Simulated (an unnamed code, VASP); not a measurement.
One calculation of Mn, two programs

```xyz
1
Lattice="-1.5405 1.5405 1.5405 1.5405 -1.5405 1.5405 1.5405 1.5405 -1.5405" Properties=species:S:1:pos:R:3 pbc="T T T"
Mn    0.0000    0.0000    0.0000
```

Alike in both runs: task single point; functional PBE; k mesh 20 × 20 × 20; occupations gaussian, width 0.1 eV; collinear spin.

```csv
,VASP,unnamed code
version,VASP 6.6.1,unnamed code
potentials or method,"VASP PAW PBE potentials, release 64 (Mn_pv)","scalar-relativistic, plane waves, PAW"
plane-wave cutoff (eV),520,420
valence electrons in the cell,13,15
```

|  | VASP | unnamed code | unnamed code less VASP |
| --- | --- | --- | --- |
| gap on the k mesh at the Fermi level (eV) | none | none | - |
| net moment per atom (μB) | 1.42 | 2.64 | +1.220 |
| size of the moment on the site where the two differ most (μB) | 1.44 | 2.60 | +1.162 |

The net moments are unlike, so the other rows may belong to different states. Site moments also hang on the region over which each program counts them. A gap of «none» marks a metal or a gap that the smearing closes. VASP's potentials hold 13 valence electrons a cell and the unnamed code's 15, so a difference there can come from the potentials and not from the codes. The unnamed code's warnings: stability check not made.

Run times:

|  | VASP | unnamed code |
| --- | --- | --- |
| wall time | not given | 97 s |
| run on | 1 core | 1 thread |
| processor | virtual AMD Turin | Arm Neoverse V2 |
| launch command | `mpirun -np 1 vasp_std > vasp.out` | `dft run input.yaml --threads 1 --pin off --max-ram 2560MiB --backend cpu --events-out ev --progress --plain --runs-dir out` |

Each run was timed once on a host shared with other jobs, which can slow it. A run may also have computed things that aren't shown. The unnamed code was a development build.
